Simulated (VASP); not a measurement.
# Rb3NaO2 (P-3m1) in VASP: single point with PBE

Aim: the single point of Rb3NaO2 with PBE.

Program: VASP 6.6.1. These are calculated values, not measurements. Logs are shortened: lines on timing, memory, paths and dates and some standing lists are left out, and cuts for length are marked.

## (1) The cell of the first run

Symmetry: P-3m1, No. 164, trigonal system. Conventional cell: a = 4.739 Å, b = 4.739 Å, c = 7.319 Å, α = 90.00°, β = 90.00°, γ = 120.00°. Rb (site symmetry 3m) has 4 O at 2.74 to 2.94 Å and 3 Na at 3.11 Å and 3 Rb at 3.51 Å within 3.6 Å. Within 4.8 Å of Rb (site symmetry -3m) lie 6 O at 3.50 Å and 12 Rb at 3.51 to 4.74 Å and 2 Na at 3.66 Å. Within 4.1 Å of Na (site symmetry -3m) lie 8 Rb at 3.11 to 3.66 Å and 6 O at 3.11 Å. Within 3.6 Å of O (site symmetry 3m) lie 7 Rb at 2.74 to 3.50 Å and 3 Na at 3.11 Å.

The cell was generated, and may not be a known phase.

## (2) Single point, PBE

Contents of INCAR:

```
  PREC = Accurate
  ENCUT = 600
  EDIFF = 1E-6
  ISMEAR = 0
  SIGMA = 0.15
  LREAL = F
  LASPH = T
  NELM = 120
  ALGO = Normal
  ISIF = 2
  LWAVE = F
  LCHARG = F
  GGA = PE
  NBANDS = 32
  GGA_COMPAT = F
```

Contents of KPOINTS:

```
Automatic mesh
0
Gamma
  3 3 2
```

Contents of POSCAR:

```
Rb3NaO2
1.0
    4.7388207039     -0.0000000027      0.0000000000
   -2.3694103496      4.1039391149      0.0000000000
    0.0000000000      0.0000000000      7.3194183877
Rb Na O
3 1 2
Direct
    0.3333333333      0.6666666667      0.7993144666
    0.6666666667      0.3333333333      0.2006855334
    0.0000000000      0.0000000000      0.5000000000
    0.0000000000      0.0000000000      0.0000000000
    0.3333333333      0.6666666667      0.2009412146
    0.6666666667      0.3333333333      0.7990587854
```

Potentials or basis: VASP PAW PBE potentials, release 64 (Rb_sv, Na_pv, O).

Command:

```bash
$ cat potpaw_PBE.64/Rb_sv/POTCAR potpaw_PBE.64/Na_pv/POTCAR potpaw_PBE.64/O/POTCAR > POTCAR
$ mpirun -np 1 vasp_std > vasp.out
```

OUTCAR:

```text
PREC = Accurate
   ENCUT = 600
   EDIFF = 1E-6
   ISMEAR = 0
   LREAL = F
   LASPH = T
   NELM = 120
   ISIF = 2
   GGA = PE

 ion  position               nearest neighbor table
   1  0.333  0.667  0.799-   6 2.74   6 2.74   6 2.74   5 2.94   4 3.11   4 3.11   4 3.11   3 3.51
                             3 3.51   3 3.51   2 4.01   2 4.01   2 4.01   2 5.17   2 5.17   2 5.17
   2  0.667  0.333  0.201-   5 2.74   5 2.74   5 2.74   6 2.94   4 3.11   4 3.11   4 3.11   3 3.51
                             3 3.51   3 3.51   1 4.01   1 4.01   1 4.01   1 5.17   1 5.17   1 5.17
   3  0.000  0.000  0.500-   5 3.50   6 3.50   5 3.50   6 3.50   6 3.50   5 3.50   1 3.51   2 3.51
                             1 3.51   2 3.51   1 3.51   2 3.51   4 3.66   4 3.66
   4  0.000  0.000  0.000-   1 3.11   2 3.11   1 3.11   2 3.11   2 3.11   1 3.11   3 3.66   3 3.66

   5  0.333  0.667  0.201-   2 2.74   2 2.74   2 2.74   1 2.94   3 3.50   3 3.50   3 3.50
   6  0.667  0.333  0.799-   1 2.74   1 2.74   1 2.74   2 2.94   3 3.50   3 3.50   3 3.50

  LATTYP: Found a hexagonal cell.
 ALAT       =     4.7388207039
 C/A-ratio  =     1.5445653771

  Lattice vectors:

 A1 = (   4.7388207039,  -0.0000000027,   0.0000000000)
 A2 = (  -2.3694103496,   4.1039391149,   0.0000000000)
 A3 = (   0.0000000000,   0.0000000000,   7.3194183877)

Analysis of symmetry for initial positions (statically):
=====================================================================
 Subroutine PRICEL returns:
 Original cell was already a primitive cell.

 Routine SETGRP: Setting up the symmetry group for a
 hexagonal supercell.

 Subroutine GETGRP returns: Found 12 space group operations
 (whereof 12 operations were pure point group operations)
 out of a pool of 24 trial point group operations.

The static configuration has the point symmetry D_3d.

Analysis of symmetry for dynamics (positions and initial velocities):
=====================================================================
 Subroutine PRICEL returns:
 Original cell was already a primitive cell.

 Routine SETGRP: Setting up the symmetry group for a
 hexagonal supercell.

 Subroutine GETGRP returns: Found 12 space group operations
 (whereof 12 operations were pure point group operations)
 out of a pool of 24 trial point group operations.

The dynamic configuration has the point symmetry D_3d.

 Subroutine INISYM returns: Found 12 space group operations
 (whereof 12 operations are pure point group operations),
 and found     1 'primitive' translations

----------------------------------------------------------------------------------------

                                     Primitive cell

  volume of cell :     142.3468

  direct lattice vectors                    reciprocal lattice vectors
     4.738820704 -0.000000003  0.000000000     0.211022966  0.121834166  0.000000000
    -2.369410350  4.103939115  0.000000000     0.000000000  0.243668332  0.000000000
     0.000000000  0.000000000  7.319418388     0.000000000  0.000000000  0.136622877

  length of vectors
     4.738820704  4.738820704  7.319418388     0.243668332  0.243668332  0.136622877

  position of ions in fractional coordinates (direct lattice)
     0.333333333  0.666666667  0.799314467
     0.666666667  0.333333333  0.200685533
     0.000000000  0.000000000  0.500000000
     0.000000000  0.000000000  0.000000000
     0.333333333  0.666666667  0.200941215
     0.666666667  0.333333333  0.799058785

  ion indices of the primitive-cell ions
   primitive index   ion index
                 1           1
                 2           2
                 3           3
                 4           4
                 5           5
                 6           6

----------------------------------------------------------------------------------------

 KPOINTS: Automatic mesh

Automatic generation of k-mesh.
 Grid dimensions read from file:
 generate k-points for:    3    3    2

 Generating k-lattice:

  Cartesian coordinates                     Fractional coordinates (reciprocal lattice)
     0.070340989  0.040611389  0.000000000     0.333333333  0.000000000  0.000000000
     0.000000000  0.081222777  0.000000000     0.000000000  0.333333333  0.000000000
     0.000000000  0.000000000  0.068311439     0.000000000  0.000000000  0.500000000

  Length of vectors
     0.081222777  0.081222777  0.068311439

  Shift w.r.t. Gamma in fractional coordinates (k-lattice)
     0.000000000  0.000000000  0.000000000

 Subroutine IBZKPT returns following result:
 ===========================================

 Found      6 irreducible k-points:

 Following reciprocal coordinates:
            Coordinates               Weight
  0.000000  0.000000  0.000000      1.000000
  0.333333  0.000000  0.000000      6.000000
  0.333333  0.333333  0.000000      2.000000
  0.000000  0.000000  0.500000      1.000000
  0.333333  0.000000  0.500000      6.000000
  0.333333  0.333333  0.500000      2.000000
   k-points           NKPTS =      6   k-points in BZ     NKDIM =      6   number of bands    NBANDS=     32
   number of dos      NEDOS =    301   number of ions     NIONS =      6
   total plane-waves  NPLWV =  96000
   dimension x,y,z NGX =    40 NGY =   40 NGZ =   60
   dimension x,y,z NGXF=    80 NGYF=   80 NGZF=  120
   ions per type =               3   1   2
   NGX,Y,Z   is equivalent  to a cutoff of  14.03, 14.03, 13.63 a.u.
   NGXF,Y,Z  is equivalent  to a cutoff of  28.07, 28.07, 27.26 a.u.
 SYSTEM =  unknown system
   PREC   = accura    normal or accurate (medium, high low for compatibility)
   ISTART =      0    job   : 0-new  1-cont  2-samecut
   ICHARG =      2    charge: 1-file 2-atom 10-const
   ISPIN  =      1    spin polarized calculation?
   LNONCOLLINEAR =      F non collinear calculations
   LSORBIT =      F    spin-orbit coupling
   LASPH  =      T    aspherical Exc in radial PAW
   ENCUT  =  600.0 eV  44.10 Ry    6.64 a.u.   9.46  9.46 14.62*2*pi/ulx,y,z
   NELM   =    120;   NELMIN=  2; NELMDL= -5     # of ELM steps
   EDIFF  = 0.1E-05   stopping-criterion for ELM
   LREAL  =      F    real-space projection
   EDIFFG = 0.1E-04   stopping-criterion for IOM
   NSW    =      0    number of steps for IOM
   IBRION =     -1    ionic relax: 0-MD 1-quasi-New 2-CG
   NFREE  =      0    steps in history (QN), initial steepest desc. (CG)
   ISIF   =      2    stress and relaxation
   ISYM   =      2    0-nonsym 1-usesym 2-fastsym
   POTIM  = 0.5000    time-step for ionic-motion
   TEBEG  =    0.0;   TEEND  =   0.0 temperature during run
   PSTRESS=    0.0 pullay stress
   NELECT =      46.0000    total number of electrons
   NUPDOWN=      -1.0000    fix difference up-down
   EMIN   =  10.00;   EMAX   =-10.00  energy-range for DOS
   EFERMI =   0.00;   METHOD = LEGACY
   ISMEAR =     0;   SIGMA  =   0.15  broadening in eV -4-tet -1-fermi 0-gaus
   EFERMI_NEDOS =   21; number of points for ismear=-14 and -15
   IALGO  =     38    algorithm
   IMIX   =      4    mixing-type and parameters
     AMIX     =   0.40;   BMIX     =  1.00
     AMIX_MAG =   1.60;   BMIX_MAG =  1.00
  volume/ion in A,a.u.               =      23.72       160.10
  Fermi-wavevector in a.u.,A,eV,Ry     =   1.123427  2.122969 17.171753  1.262088
  Thomas-Fermi vector in A             =   2.260093
   LORBIT       =      0    0 simple, 1 ext, 2 COOP (PROOUT), +10 PAW based schemes
   GGA     = PE    functional components
   LHFCALC =     F    Hartree Fock is set to
   AEXX    =    0.0000 exact exchange contribution
   IVDW    =     0    specifies the selected vdW correction
   LEPSILON=     F    determine dielectric tensor
   LRPA    =     F    only Hartree local field effects (RPA)
 non-spin polarized calculation
 Gauss-broadening in eV      SIGMA  =   0.15
  energy-cutoff  :      600.00
  volume of cell :      142.35
 maximum number of plane-waves:      4794
 NGX is ok and might be reduce to    40
   NGX = 19   NGY = 19   NGZ = 29

 number of electron      46.0000001 magnetization

 Free energy of the ion-electron system (eV)
  ---------------------------------------------------
  ext. energy  EPLUGINS =         0.00000000
  ---------------------------------------------------
  free energy    TOTEN  =       -18.48640473 eV

  energy without entropy =      -18.48640439  energy(sigma->0) =      -18.48640456

 E-fermi :   1.5221     XC(G=0):  -8.4157

 val. band max:        1.0264582468   @ k =   0.3333   0.3333   0.0000
 cond. band min:       2.0024012728   @ k =   0.0000   0.0000   0.0000
 fundamental gap:      0.9759430260
 Fermi energy:         1.5221205690

 k-point     1 :       0.0000    0.0000    0.0000
  band No.  band energies     occupation
      1     -26.8044      2.00000
      2     -25.0829      2.00000
      3     -25.0520      2.00000
      4     -23.8661      2.00000
      5     -23.8275      2.00000
      6     -23.8275      2.00000
[... 24 lines left out ...]
     31       8.0615      0.00000
     32       8.0648      0.00000

 k-point     2 :       0.3333    0.0000    0.0000
  band No.  band energies     occupation
      1     -26.7947      2.00000
      2     -25.0770      2.00000
      3     -25.0465      2.00000
      4     -23.8721      2.00000
      5     -23.8280      2.00000
      6     -23.8198      2.00000
[... 24 lines left out ...]
     31       6.9352      0.00000
     32       7.3773      0.00000

 k-point     3 :       0.3333    0.3333    0.0000
  band No.  band energies     occupation
      1     -26.7898      2.00000
      2     -25.0590      2.00000
      3     -25.0590      2.00000
      4     -23.8748      2.00000
      5     -23.8222      2.00000
      6     -23.8222      2.00000
[... 24 lines left out ...]
     31       7.9441      0.00000
     32       7.9442      0.00000

 k-point     4 :       0.0000    0.0000    0.5000
  band No.  band energies     occupation
      1     -26.8044      2.00000
      2     -25.0917      2.00000
      3     -25.0431      2.00000
      4     -23.8660      2.00000
      5     -23.8275      2.00000
      6     -23.8275      2.00000
[... 24 lines left out ...]
     31       7.8957      0.00000
     32       7.8957      0.00000

 k-point     5 :       0.3333    0.0000    0.5000
  band No.  band energies     occupation
      1     -26.7948      2.00000
      2     -25.0783      2.00000
      3     -25.0451      2.00000
      4     -23.8719      2.00000
      5     -23.8280      2.00000
      6     -23.8198      2.00000
[... 24 lines left out ...]
     31       7.3407      0.00000
     32       7.5762      0.00000

 k-point     6 :       0.3333    0.3333    0.5000
  band No.  band energies     occupation
      1     -26.7899      2.00000
      2     -25.0589      2.00000
      3     -25.0589      2.00000
      4     -23.8746      2.00000
      5     -23.8222      2.00000
      6     -23.8222      2.00000
[... 24 lines left out ...]
     31       6.9829      0.00000
     32       7.5268      0.00000

------------------------ aborting loop because EDIFF is reached ----------------------------------------

  FORCE on cell =-STRESS in cart. coord.  units (eV):
  Direction    XX          YY          ZZ          XY          YZ          ZX
  --------------------------------------------------------------------------------------
  -------------------------------------------------------------------------------------
  Total       -0.2527862     -0.2527862     -0.2106093     -0.0000000      0.0000000     -0.0000000
  in kB       -2.8452217     -2.8452217     -2.3705019     -0.0000000      0.0000000     -0.0000000
  external PRESSURE =      -2.6869818 kB  Pullay stress =       0.0000000 kB

 VOLUME and BASIS-vectors are now :
 -----------------------------------------------------------------------------
  energy-cutoff  :      600.00
  volume of cell :      142.35
      direct lattice vectors                 reciprocal lattice vectors
     4.738820704 -0.000000003  0.000000000     0.211022966  0.121834166  0.000000000
    -2.369410350  4.103939115  0.000000000     0.000000000  0.243668332  0.000000000
     0.000000000  0.000000000  7.319418388     0.000000000  0.000000000  0.136622877

 POSITION                                       TOTAL-FORCE (eV/Angst)
 -----------------------------------------------------------------------------------
      0.00000      2.73596      5.85052        -0.000000      0.000000      0.066916
      2.36941      1.36798      1.46890         0.000000     -0.000000     -0.066916
      0.00000      0.00000      3.65971        -0.000000      0.000000      0.000000
      0.00000      0.00000      0.00000        -0.000000      0.000000      0.000000
      0.00000      2.73596      1.47077         0.000000      0.000000      0.071399
      2.36941      1.36798      5.84865         0.000000     -0.000000     -0.071399
 -----------------------------------------------------------------------------------
    total drift:                                0.000000     -0.000000      0.000000

  FREE ENERGIE OF THE ION-ELECTRON SYSTEM (eV)
  ---------------------------------------------------
  free  energy   TOTEN  =       -18.4864047282 eV

  energy  without entropy=      -18.4864043914  energy(sigma->0) =      -18.48640456
```

It took 74 s on 1 thread of Intel Xeon 8481C, shared host; peak memory 0.31 GiB.

What came out:

```
Free energy            : -18.4864 eV
Pressure               : -0.3 GPa
Largest force          : 0.071 eV/Å
Band gap on the k mesh : 0.98 eV (least direct gap 1.16 eV)
```

Forces on the atoms (eV/Å):
```
Rb   0.000  0.000  0.067
Rb   0.000  0.000 -0.067
Rb   0.000  0.000  0.000
Na   0.000  0.000  0.000
O    0.000  0.000  0.071
O    0.000  0.000 -0.071
```

Levels at points of the mesh, in eV from the valence-band top:
| k point | band 20 | band 21 | band 22 | band 23 | band 24 | band 25 | band 26 | band 27 |
| --- | --- | --- | --- | --- | --- | --- | --- | --- |
| (0.00, 0.00, 0.00) | -0.56 | -0.56 | -0.55 | -0.19 | 0.98 | 2.85 | 4.42 | 4.45 |
| (0.00, 0.00, 0.50) | -0.67 | -0.52 | -0.52 | -0.49 | 2.39 | 2.51 | 3.42 | 4.78 |

Caveat: the k points lie up to 0.51 Å⁻¹ apart.
